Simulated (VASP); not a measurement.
# EuSb (F-43m) in VASP: single point with r2SCAN

Aim: the single point of EuSb with r2SCAN.

Program: VASP 6.6.1. These are calculated values, not measurements. Logs are shortened: lines on timing, memory, paths and dates and some standing lists are left out, and cuts for length are marked.

## Step 1: The cell of the first run

Symmetry: F-43m, No. 216, cubic system. The conventional cell has a = 7.257 Å, b = 7.257 Å, c = 7.257 Å, α = 90.00°, β = 90.00°, γ = 90.00°. Within 4.1 Å of Eu (site symmetry -43m) lie 4 Sb at 3.14 Å. Sb (site symmetry -43m) has 4 Eu at 3.14 Å within 4.1 Å.

## Step 2: Single point, r2SCAN

POSCAR

```
EuSb
1.0
    0.0000000000      3.6286128683      3.6286128683
    3.6286128683      0.0000000000      3.6286128683
    3.6286128683      3.6286128683      0.0000000000
Eu Sb
1 1
Direct
    0.0000000000      0.0000000000      0.0000000000
    0.2500000000      0.2500000000      0.2500000000
```

INCAR.step1

```
PREC = Accurate ; ENCUT = 800
ISMEAR = 0 ; SIGMA = 0.05
LREAL = F ; LASPH = T
NELM = 300 ; NBANDS = 18
GGA = PE ; ALGO = All
EDIFF = 1E-5 ; LWAVE = T
LCHARG = F ; GGA_COMPAT = F
LMAXMIX = 6 ; ISEARCH = 1
KPAR = 4
```

INCAR.step2

```
PREC = Accurate ; ENCUT = 800
EDIFF = 1E-6 ; ISMEAR = 0
SIGMA = 0.05 ; LREAL = F
LASPH = T ; NELM = 300
ALGO = All ; ISIF = 2
LWAVE = F ; LCHARG = F
METAGGA = R2SCAN ; LMIXTAU = T
NBANDS = 18 ; ISTART = 1
GGA_COMPAT = F ; LMAXMIX = 6
ISEARCH = 1 ; KPAR = 4
```

KPOINTS

```
Automatic mesh
0
Gamma
  8 8 8
```

Potentials or basis: VASP PAW PBE potentials, release 64 (Eu, Sb).

Started as:

```console
$ cat potpaw_PBE.64/Eu/POTCAR potpaw_PBE.64/Sb/POTCAR > POTCAR
$ cp INCAR.step1 INCAR
$ mpirun -np 4 vasp_std > vasp.out
$ cp INCAR.step2 INCAR
$ mpirun -np 4 vasp_std > vasp.out
```

OUTCAR:

```text
PREC = Accurate
   ENCUT = 800
   EDIFF = 1E-6
   ISMEAR = 0
   LREAL = F
   LASPH = T
   NELM = 300
   ISIF = 2
   METAGGA = R2SCAN
   ISTART = 1

 ion  position               nearest neighbor table
   1  0.000  0.000  0.000-   2 3.14   2 3.14   2 3.14   2 3.14
   2  0.250  0.250  0.250-   1 3.14   1 3.14   1 3.14   1 3.14

  LATTYP: Found a face centered cubic cell.
 ALAT       =     7.2572257366

  Lattice vectors:

 A1 = (   0.0000000000,   3.6286128683,   3.6286128683)
 A2 = (   3.6286128683,   0.0000000000,   3.6286128683)
 A3 = (   3.6286128683,   3.6286128683,   0.0000000000)

Analysis of symmetry for initial positions (statically):
=====================================================================
 Subroutine PRICEL returns:
 Original cell was already a primitive cell.

 Routine SETGRP: Setting up the symmetry group for a
 face centered cubic supercell.

 Subroutine GETGRP returns: Found 24 space group operations
 (whereof 24 operations were pure point group operations)
 out of a pool of 48 trial point group operations.

The static configuration has the point symmetry T_d .

Analysis of symmetry for dynamics (positions and initial velocities):
=====================================================================
 Subroutine PRICEL returns:
 Original cell was already a primitive cell.

 Routine SETGRP: Setting up the symmetry group for a
 face centered cubic supercell.

 Subroutine GETGRP returns: Found 24 space group operations
 (whereof 24 operations were pure point group operations)
 out of a pool of 48 trial point group operations.

The dynamic configuration has the point symmetry T_d .

 Subroutine INISYM returns: Found 24 space group operations
 (whereof 24 operations are pure point group operations),
 and found     1 'primitive' translations

----------------------------------------------------------------------------------------

                                     Primitive cell

  volume of cell :      95.5547

  direct lattice vectors                    reciprocal lattice vectors
     0.000000000  3.628612868  3.628612868    -0.137793702  0.137793702  0.137793702
     3.628612868  0.000000000  3.628612868     0.137793702 -0.137793702  0.137793702
     3.628612868  3.628612868  0.000000000     0.137793702  0.137793702 -0.137793702

  length of vectors
     5.131633531  5.131633531  5.131633531     0.238665693  0.238665693  0.238665693

[... 77 lines left out ...]
   LASPH  =      T    aspherical Exc in radial PAW
   ENCUT  =  800.0 eV  58.80 Ry    7.67 a.u.  11.83 11.83 11.83*2*pi/ulx,y,z
   NELM   =    300;   NELMIN=  2; NELMDL=  0     # of ELM steps
   EDIFF  = 0.1E-05   stopping-criterion for ELM
   LREAL  =      F    real-space projection
   EDIFFG = 0.1E-04   stopping-criterion for IOM
   NSW    =      0    number of steps for IOM
   IBRION =     -1    ionic relax: 0-MD 1-quasi-New 2-CG
   NFREE  =      0    steps in history (QN), initial steepest desc. (CG)
   ISIF   =      2    stress and relaxation
   ISYM   =      2    0-nonsym 1-usesym 2-fastsym
   POTIM  = 0.5000    time-step for ionic-motion
   TEBEG  =    0.0;   TEEND  =   0.0 temperature during run
   PSTRESS=    0.0 pullay stress
   NELECT =      22.0000    total number of electrons
   NUPDOWN=      -1.0000    fix difference up-down
   EMIN   =  10.00;   EMAX   =-10.00  energy-range for DOS
   EFERMI =   0.00;   METHOD = LEGACY
   ISMEAR =     0;   SIGMA  =   0.05  broadening in eV -4-tet -1-fermi 0-gaus
   EFERMI_NEDOS =   21; number of points for ismear=-14 and -15
   IALGO  =     58    algorithm
   IMIX   =      4    mixing-type and parameters
     AMIX     =   0.40;   BMIX     =  1.00
     AMIX_MAG =   1.60;   BMIX_MAG =  1.00
  volume/ion in A,a.u.               =      47.78       322.42
  Fermi-wavevector in a.u.,A,eV,Ry     =   1.003379  1.896112 13.697935  1.006770
  Thomas-Fermi vector in A             =   2.135927
   LORBIT       =      0    0 simple, 1 ext, 2 COOP (PROOUT), +10 PAW based schemes
   METAGGA = R2SCAN    functional components
   LHFCALC =     F    Hartree Fock is set to
   AEXX    =    0.0000 exact exchange contribution
   IVDW    =     0    specifies the selected vdW correction
   LEPSILON=     F    determine dielectric tensor
   LRPA    =     F    only Hartree local field effects (RPA)
 non-spin polarized calculation
 Gauss-broadening in eV      SIGMA  =   0.05
  energy-cutoff  :      800.00
  volume of cell :       95.55
 maximum number of plane-waves:      4957
   NGX = 23   NGY = 23   NGZ = 23

 number of electron      22.0000002 magnetization

 Free energy of the ion-electron system (eV)
  ---------------------------------------------------
  ext. energy  EPLUGINS =         0.00000000
  ---------------------------------------------------
  free energy    TOTEN  =       -59.03489133 eV

  energy without entropy =      -59.03488734  energy(sigma->0) =      -59.03488933

 E-fermi :   1.1303     XC(G=0):  -8.1075

 val. band max:        1.0153006402   @ k =   0.5000   0.5000   0.0000
 cond. band min:       1.2700548555   @ k =   0.5000   0.0000   0.0000
 fundamental gap:      0.2547542152
 Fermi energy:         1.1302832853

 k-point     1 :       0.0000    0.0000    0.0000
  band No.  band energies     occupation
      1     -41.4634      2.00000
      2     -19.7348      2.00000
      3     -19.7335      2.00000
      4     -19.7335      2.00000
      5      -7.0683      2.00000
      6      -0.1803      2.00000
[... 481 lines left out ...]
      5      -6.5468      2.00000
      6      -0.3877      2.00000
[... 10 lines left out ...]
     17       4.2864      0.00000
     18       4.5938      0.00000

 [... further k-points ...]

------------------------ aborting loop because EDIFF is reached ----------------------------------------

  FORCE on cell =-STRESS in cart. coord.  units (eV):
  Direction    XX          YY          ZZ          XY          YZ          ZX
  --------------------------------------------------------------------------------------
  -------------------------------------------------------------------------------------
  Total       -1.2724079     -1.2724079     -1.2724079      0.0000000     -0.0000000     -0.0000000
  in kB      -21.3346261    -21.3346261    -21.3346261      0.0000000     -0.0000000     -0.0000000
  external PRESSURE =     -21.3346261 kB  Pullay stress =       0.0000000 kB

 VOLUME and BASIS-vectors are now :
 -----------------------------------------------------------------------------
  energy-cutoff  :      800.00
  volume of cell :       95.55
      direct lattice vectors                 reciprocal lattice vectors
     0.000000000  3.628612868  3.628612868    -0.137793702  0.137793702  0.137793702
     3.628612868  0.000000000  3.628612868     0.137793702 -0.137793702  0.137793702
     3.628612868  3.628612868  0.000000000     0.137793702  0.137793702 -0.137793702

 POSITION                                       TOTAL-FORCE (eV/Angst)
 -----------------------------------------------------------------------------------
      0.00000      0.00000      0.00000        -0.000000     -0.000000     -0.000000
      1.81431      1.81431      1.81431         0.000000      0.000000      0.000000
 -----------------------------------------------------------------------------------
    total drift:                               -0.000000     -0.000000     -0.000000

  FREE ENERGIE OF THE ION-ELECTRON SYSTEM (eV)
  ---------------------------------------------------
  free  energy   TOTEN  =       -59.0348913306 eV

  energy  without entropy=      -59.0348873205  energy(sigma->0) =      -59.03488933
```

OUTCAR.step1:

```text
PREC = Accurate
   ENCUT = 800
   ISMEAR = 0
   LREAL = F
   LASPH = T
[... 724 lines left out ...]
 -----------------------------------------------------------------------------------
      0.00000      0.00000      0.00000         0.000000      0.000000     -0.000000
      1.81431      1.81431      1.81431        -0.000000     -0.000000      0.000000
 -----------------------------------------------------------------------------------
    total drift:                               -0.000000     -0.000000     -0.000000

  FREE ENERGIE OF THE ION-ELECTRON SYSTEM (eV)
  ---------------------------------------------------
  free  energy   TOTEN  =        -9.2899852620 eV

  energy  without entropy=       -9.2527837248  energy(sigma->0) =       -9.27138449
```

OSZICAR.step1:

```text
N       E                     dE             d eps       ncg     rms           ort
DAV:   1     0.172433812127E+03    0.17243E+03   -0.11072E+04   522   0.631E+03
DAV:   2     0.295639434385E+02   -0.14287E+03   -0.13217E+03   522   0.328E+02
[... 13 lines left out ...]
CGA:  77    -0.928993880491E+01   -0.27754E-04   -0.28769E-04   522   0.115E-03  -0.377E-05
CGA:  78    -0.928994453019E+01   -0.57253E-05   -0.57384E-05   522   0.388E-04   0.611E-05
CGA:  79    -0.928996173678E+01   -0.17207E-04   -0.16844E-04   522   0.559E-04   0.994E-06
CGA:  80    -0.928996579772E+01   -0.40609E-05   -0.38647E-05   522   0.459E-04  -0.172E-05
CGA:  81    -0.928998193356E+01   -0.16136E-04   -0.16952E-04   522   0.255E-04  -0.386E-05
CGA:  82    -0.928998526202E+01   -0.33285E-05   -0.34303E-05   522   0.554E-04   0.168E-05
   1 F= -.92899853E+01 E0= -.92713845E+01  d E =-.372015E-01
```

Wall time 9.5 min (4 MPI ranks of Intel Xeon Platinum 8259CL at 2.50GHz (Skylake/Cascade Lake), shared host); peak memory 0.51 GiB.

What came out:

- Free energy: -59.0349 eV
- Pressure: -2.1 GPa
- Band gap on the k mesh: 0.25 eV (least direct gap 0.28 eV)

Caveat: the PAW data sets were made with another functional, which shifts forces and pressure a little; spin-orbit coupling is left out, which moves the levels of the heavy elements; semilocal functionals describe open f shells poorly, which spoils levels, moments and volumes. Spin polarisation is off, so any magnetic state and its effect on volume and gap are missing.
